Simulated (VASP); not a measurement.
Input of a VASP 6.6.1 run:

Contents of INCAR:

```
PREC = Accurate
ENCUT = 400
EDIFF = 1E-6
ISMEAR = 0
SIGMA = 0.05
LREAL = False
LASPH = True
NELM = 120
ALGO = Normal
ISIF = 2
LWAVE = False
LCHARG = True
LDIPOL = True
IDIPOL = 3
DIPOL = 0.5 0.5 0.357
GGA = PE
IVDW = 12
LELF = True
LVHAR = True
LVACPOTAV = True
NBANDS = 26
GGA_COMPAT = False
NELMDL = -8
```

KPOINTS

```
Automatic mesh
0
Gamma
  9 9 1
```

File POSCAR:

```
ZnSe
1.0
    4.0653987219      0.0000000000      0.0000000000
   -2.0326993610      3.5207385697      0.0000000000
    0.0000000000      0.0000000000     18.0124953652
Zn Se
2 2
Direct
    0.3333333333      0.6666666667      0.2640526804
    0.3333333333      0.6666666667      0.4642607921
    0.6666666667      0.3333333333      0.2498265737
    0.6666666667      0.3333333333      0.4500346853
```

Potentials or basis: VASP PAW PBE potentials, release 64 (Zn, Se).

Command:

```sh
$ cat potpaw_PBE.64/Zn/POTCAR potpaw_PBE.64/Se/POTCAR > POTCAR
$ mpirun -np 1 vasp_std > vasp.out
```

Question: Predict the largest force.

Answer: 0.385 eV/Å.

Question: Predict the dispersion energy per atom.

Answer: -0.201 eV.

Question: Predict the band gap on the k mesh.

Answer: 0.78 eV, indirect (least direct gap 1.20 eV).

Forces in eV/Å, atoms in the order of the input:
```
Zn   0.000  0.000 -0.067
Zn   0.000  0.000  0.135
Se   0.000  0.000 -0.385
Se   0.000  0.000  0.317
```

Cost: the PBE+D3(BJ) single point behind this (4 atoms in its input) needed 60 s of wall time on one MPI rank of Intel Xeon 6975P-C (Granite Rapids). The host was shared with other jobs, which can slow a run.
